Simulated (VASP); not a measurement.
Input of a VASP 6.6.1 run:

File INCAR:

```
SYSTEM = Cl
PREC = Accurate
ENCUT = 500
EDIFF = 1E-7
ISMEAR = -1
SIGMA = 0.1
LREAL = .FALSE.
LASPH = .TRUE.
NELM = 120
ALGO = Normal
ISIF = 3
LWAVE = .FALSE.
LCHARG = .FALSE.
GGA = PE
IBRION = 2
NSW = 32
EDIFFG = -0.005
PSTRESS = 570.0
GGA_COMPAT = .FALSE.
NELMIN = 4
```

KPOINTS

```
regular mesh
0
G
  18 18 18
  0 0 0
```

POSCAR

```
Cl
1.0
    0.0000000000      1.8512122288      1.8512122288
    1.8512122288      0.0000000000      1.8512122288
    1.8512122288      1.8512122288      0.0000000000
Cl
1
Direct
    0.0000000000      0.0000000000      0.0000000000
```

Potentials or basis: VASP PAW PBE potentials, release 64 (Cl).

Command:

```console
$ cat potpaw_PBE.64/Cl/POTCAR > POTCAR
$ mpirun -np 1 vasp_std > vasp.out
```

(1) Estimate the relaxed cell.

(2) What does it give for the relaxed volume?

## Answers

(1) a = 2.616 Å, b = 2.616 Å, c = 2.616 Å, α = 60.00°, β = 60.00°, γ = 60.00°.

(2) 12.66 Å³/atom.

Caveat: the cell is relaxed towards a set pressure, so the run minimises the enthalpy, not the energy; an odd number of electrons without spin polarisation forces a metal; a magnetic or distorted state may lie lower.

Cost: the PBE cell relaxation behind this took 33 s of wall time on one MPI rank of Intel Xeon (Emerald Rapids). The host was shared, so the time is rough.
